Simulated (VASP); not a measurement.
# YSb in VASP: further runs

The runs below take YSb through single point, with LDA.

All numbers are computed with VASP 6.6.1; they aren't measurements. Logs are shortened: lines on timing, memory, paths and dates and some standing lists are left out, and cuts for length are marked.

**1. The cell of the first run**

The structure is cubic, space group Fm-3m (No. 225). Conventional cell: a = 6.190 Å, b = 6.190 Å, c = 6.190 Å, α = 90.00°, β = 90.00°, γ = 90.00°. Y (site symmetry m-3m) has 6 Sb at 3.10 Å within 4.1 Å. Within 4.1 Å of Sb (site symmetry m-3m) lie 6 Y at 3.10 Å.

**2. Single point, LDA**

Input file INCAR:

```
PREC = Accurate
ENCUT = 520
EDIFF = 1E-6
ISMEAR = -1
SIGMA = 0.3
LREAL = False
LASPH = True
NELM = 80
ALGO = Normal
ISIF = 2
LWAVE = False
LCHARG = False
GGA = CA
NBANDS = 15
```

Input file KPOINTS:

```
regular mesh
0
Gamma
  8 8 8
```

Input file POSCAR:

```
YSb
1.0
    0.0000000000      3.0950000000      3.0950000000
    3.0950000000      0.0000000000      3.0950000000
    3.0950000000      3.0950000000      0.0000000000
Y Sb
1 1
Direct
    0.5000000000      0.5000000000      0.5000000000
    0.0000000000      0.0000000000      0.0000000000
```

Potentials or basis: VASP PAW LDA potentials, release 64 (Y_sv, Sb).

The run is started by

```
cat potpaw_LDA.64/Y_sv/POTCAR potpaw_LDA.64/Sb/POTCAR > POTCAR
mpirun -np 1 vasp_std > vasp.out
```

OUTCAR:

```text
PREC = Accurate
   ENCUT = 520
   EDIFF = 1E-6
   ISMEAR = -1
   LREAL = False
   LASPH = True
   NELM = 80
   ISIF = 2
   GGA = CA

 ion  position               nearest neighbor table
   1  0.500  0.500  0.500-   2 3.10   2 3.10   2 3.10   2 3.10   2 3.10   2 3.10
   2  0.000  0.000  0.000-   1 3.10   1 3.10   1 3.10   1 3.10   1 3.10   1 3.10

  LATTYP: Found a face centered cubic cell.
 ALAT       =     6.1900000000

  Lattice vectors:

 A1 = (   0.0000000000,   3.0950000000,   3.0950000000)
 A2 = (   3.0950000000,   0.0000000000,   3.0950000000)
 A3 = (   3.0950000000,   3.0950000000,   0.0000000000)

Analysis of symmetry for initial positions (statically):
=====================================================================
 Subroutine PRICEL returns:
 Original cell was already a primitive cell.

 Routine SETGRP: Setting up the symmetry group for a
 face centered cubic supercell.

 Subroutine GETGRP returns: Found 48 space group operations
 (whereof 48 operations were pure point group operations)
 out of a pool of 48 trial point group operations.

The static configuration has the point symmetry O_h .

Analysis of symmetry for dynamics (positions and initial velocities):
=====================================================================
 Subroutine PRICEL returns:
 Original cell was already a primitive cell.

 Routine SETGRP: Setting up the symmetry group for a
 face centered cubic supercell.

 Subroutine GETGRP returns: Found 48 space group operations
 (whereof 48 operations were pure point group operations)
 out of a pool of 48 trial point group operations.

The dynamic configuration has the point symmetry O_h .

 Subroutine INISYM returns: Found 48 space group operations
 (whereof 48 operations are pure point group operations),
 and found     1 'primitive' translations

----------------------------------------------------------------------------------------

                                     Primitive cell

  volume of cell :      59.2942

  direct lattice vectors                    reciprocal lattice vectors
     0.000000000  3.095000000  3.095000000    -0.161550889  0.161550889  0.161550889
     3.095000000  0.000000000  3.095000000     0.161550889 -0.161550889  0.161550889
     3.095000000  3.095000000  0.000000000     0.161550889  0.161550889 -0.161550889

  length of vectors
     4.376990976  4.376990976  4.376990976     0.279814347  0.279814347  0.279814347

  position of ions in fractional coordinates (direct lattice)
     0.500000000  0.500000000  0.500000000
     0.000000000  0.000000000  0.000000000

  ion indices of the primitive-cell ions
   primitive index   ion index
                 1           1
[... 80 lines left out ...]
   ISYM   =      2    0-nonsym 1-usesym 2-fastsym
   POTIM  = 0.5000    time-step for ionic-motion
   TEBEG  =    0.0;   TEEND  =   0.0 temperature during run
   PSTRESS=    0.0 pullay stress
   NELECT =      16.0000    total number of electrons
   NUPDOWN=      -1.0000    fix difference up-down
   EMIN   =  10.00;   EMAX   =-10.00  energy-range for DOS
   EFERMI =   0.00;   METHOD = LEGACY
   ISMEAR =    -1;   SIGMA  =   0.30  broadening in eV -4-tet -1-fermi 0-gaus
   EFERMI_NEDOS =   21; number of points for ismear=-14 and -15
   IALGO  =     38    algorithm
   IMIX   =      4    mixing-type and parameters
     AMIX     =   0.40;   BMIX     =  1.00
     AMIX_MAG =   1.60;   BMIX_MAG =  1.00
  volume/ion in A,a.u.               =      29.65       200.07
  Fermi-wavevector in a.u.,A,eV,Ry     =   1.057899  1.999139 15.226962  1.119150
  Thomas-Fermi vector in A             =   2.193189
   LORBIT       =      0    0 simple, 1 ext, 2 COOP (PROOUT), +10 PAW based schemes
   GGA     = CA    functional components
   LHFCALC =     F    Hartree Fock is set to
   AEXX    =    0.0000 exact exchange contribution
   IVDW    =     0    specifies the selected vdW correction
   LEPSILON=     F    determine dielectric tensor
   LRPA    =     F    only Hartree local field effects (RPA)
 non-spin polarized calculation
  energy-cutoff  :      520.00
  volume of cell :       59.29
 maximum number of plane-waves:      1639
 NGX is ok and might be reduce to    36
   NGX = 17   NGY = 17   NGZ = 17

 number of electron      15.9999999 magnetization

 Free energy of the ion-electron system (eV)
  ---------------------------------------------------
  ext. energy  EPLUGINS =         0.00000000
  ---------------------------------------------------
  free energy    TOTEN  =       -14.25292698 eV

  energy without entropy =      -14.07770469  energy(sigma->0) =      -14.16531583

 E-fermi :   5.0099     XC(G=0):  -9.8760

 val. band max:        4.9338794221   @ k =   0.1250   0.1250   0.0000
 cond. band min:       5.1363779164   @ k =   0.2500   0.2500   0.0000
 fundamental gap:      0.2024984943
 Fermi energy:         5.0099002047

 k-point     1 :       0.0000    0.0000    0.0000
  band No.  band energies     occupation
      1     -37.6479      2.00000
      2     -17.7355      2.00000
      3     -17.7355      2.00000
      4     -17.7355      2.00000
      5      -4.9067      2.00000
      6       5.6972      0.18375
      7       5.6972      0.18375
      8       5.6972      0.18375
      9       6.0267      0.06526
     10       6.0267      0.06526
     11       6.0267      0.06526
     12       6.6583      0.00818
     13       6.6583      0.00818
     14       8.7870      0.00001
[... 401 lines left out ...]
      2     -17.8218      2.00000
      3     -17.7670      2.00000
      4     -17.7496      2.00000
      5      -3.5052      2.00000
      6       1.3627      1.99999
      7       2.8621      1.99845
      8       3.2891      1.99357
      9       7.2514      0.00114
     10       7.3116      0.00093
     11       8.0697      0.00007
     12       9.3751      0.00000
     13       9.5294      0.00000
     14      10.6152      0.00000
     15      12.9826      0.00000

 [... further k-points ...]
[... 5 lines left out ...]
  --------------------------------------------------------------------------------------
  -------------------------------------------------------------------------------------
  Total       -1.3766018     -1.3766018     -1.3766018      0.0000000     -0.0000000      0.0000000
  in kB      -37.1969173    -37.1969173    -37.1969173      0.0000000     -0.0000000      0.0000000
  external PRESSURE =     -37.1969173 kB  Pullay stress =       0.0000000 kB

 VOLUME and BASIS-vectors are now :
 -----------------------------------------------------------------------------
  energy-cutoff  :      520.00
  volume of cell :       59.29
      direct lattice vectors                 reciprocal lattice vectors
     0.000000000  3.095000000  3.095000000    -0.161550889  0.161550889  0.161550889
     3.095000000  0.000000000  3.095000000     0.161550889 -0.161550889  0.161550889
     3.095000000  3.095000000  0.000000000     0.161550889  0.161550889 -0.161550889

 POSITION                                       TOTAL-FORCE (eV/Angst)
 -----------------------------------------------------------------------------------
      3.09500      3.09500      3.09500         0.000000      0.000000      0.000000
      0.00000      0.00000      0.00000        -0.000000      0.000000     -0.000000
 -----------------------------------------------------------------------------------
    total drift:                                0.000000      0.000000      0.000000

  FREE ENERGIE OF THE ION-ELECTRON SYSTEM (eV)
  ---------------------------------------------------
  free  energy   TOTEN  =       -14.2529269835 eV

  energy  without entropy=      -14.0777046852  energy(sigma->0) =      -14.16531583
```

Run time: 22 s. Hardware: 1 thread of Intel Xeon Platinum 8488C (Sapphire Rapids), shared host; peak memory 0.2 GiB.

Results:

```
Free energy            : -14.2529 eV
Pressure               : -3.7 GPa
Band gap on the k mesh : zero (band 8 reaches 5.70 eV, above the bottom of band 9 at 4.52 eV)
```

Levels at points of the mesh, in eV from the Fermi level:
```
           k point  band 5  band 6  band 7  band 8  band 9  band 10  band 11  band 12
(0.00, 0.00, 0.00)   -9.92    0.69    0.69    0.69    1.02     1.02     1.02     1.65
(0.50, 0.00, 0.00)   -8.47   -4.23   -1.82   -1.82    2.79     2.79     3.03     3.34
(0.50, 0.50, 0.00)   -8.78   -2.89   -0.76   -0.76   -0.49     2.47     2.77     3.44
```

Caveat: spin-orbit coupling is left out, which moves the levels of the heavy elements.

**3. Single point, LDA**

This run uses another cell than the first one, of 28.16 Å³/atom, 0.950 times its volume.

Input file INCAR:

```
PREC     = Accurate       # precision mode
ENCUT    = 520            # plane-wave cutoff, eV
EDIFF    = 1E-7           # SCF threshold, eV
ISMEAR   = -1             # smearing method
SIGMA    = 0.3            # smearing width, eV
LREAL    = F              # projectors in reciprocal space
LASPH    = T              # aspherical terms in the spheres
NELM     = 100            # most SCF steps
ALGO     = Normal         # electronic algorithm
ISIF     = 2              # what is computed and relaxed
LWAVE    = F              # write WAVECAR
LCHARG   = F              # write CHGCAR
GGA      = CA             # functional
NBANDS   = 15             # bands
```

Input file KPOINTS:

```
Automatic mesh
0
Gamma
  8 8 8
```

Input file POSCAR:

```
YSb
1.0
    0.0193975092      3.0355354211      2.9965520604
    3.0355354211      0.0193975092      2.9965520604
    3.0948711555      3.0948711555     -0.0399382252
Y Sb
1 1
Direct
    0.5000000000      0.5000000000      0.5000000000
    0.0000000000      0.0000000000      0.0000000000
```

Potentials or basis: VASP PAW LDA potentials, release 64 (Y_sv, Sb).

The run is started by

```
cat potpaw_LDA.64/Y_sv/POTCAR potpaw_LDA.64/Sb/POTCAR > POTCAR
mpirun -np 1 vasp_std > vasp.out
```

It took 1.8 min on 1 thread of Intel Xeon Platinum 8488C (Sapphire Rapids), shared host; peak memory 0.28 GiB.

It converged, with:

- Free energy: -14.2878 eV
- Pressure: -0.6 GPa
- Band gap on the k mesh: zero (band 8 reaches 6.29 eV, above the bottom of band 9 at 4.82 eV)

Stress tensor (GPa, compression positive):
```
-1.27 -0.56  0.29
-0.56 -1.27  0.29
 0.29  0.29  0.69
```

Levels at points of the mesh, in eV from the Fermi level:
```
           k point  band 5  band 6  band 7  band 8  band 9  band 10  band 11  band 12
(0.00, 0.00, 0.00)  -10.10    0.65    0.85    0.87    0.88     1.09     1.10     1.70
(0.50, 0.00, 0.00)   -8.46   -4.37   -2.03   -1.87    2.85     3.03     3.29     3.40
(0.50, 0.50, 0.00)   -8.86   -2.91   -0.90   -0.64   -0.60     2.62     3.02     3.64
(0.00, 0.00, 0.50)   -8.55   -4.42   -1.81   -1.77    2.81     2.92     3.15     3.59
(0.50, 0.00, 0.50)   -8.89   -2.98   -0.76   -0.63   -0.59     2.59     3.02     3.65
(0.50, 0.50, 0.50)   -8.49   -4.39   -1.98   -1.82    2.75     3.04     3.27     3.47
```

Caveat: spin-orbit coupling is left out, which moves the levels of the heavy elements.
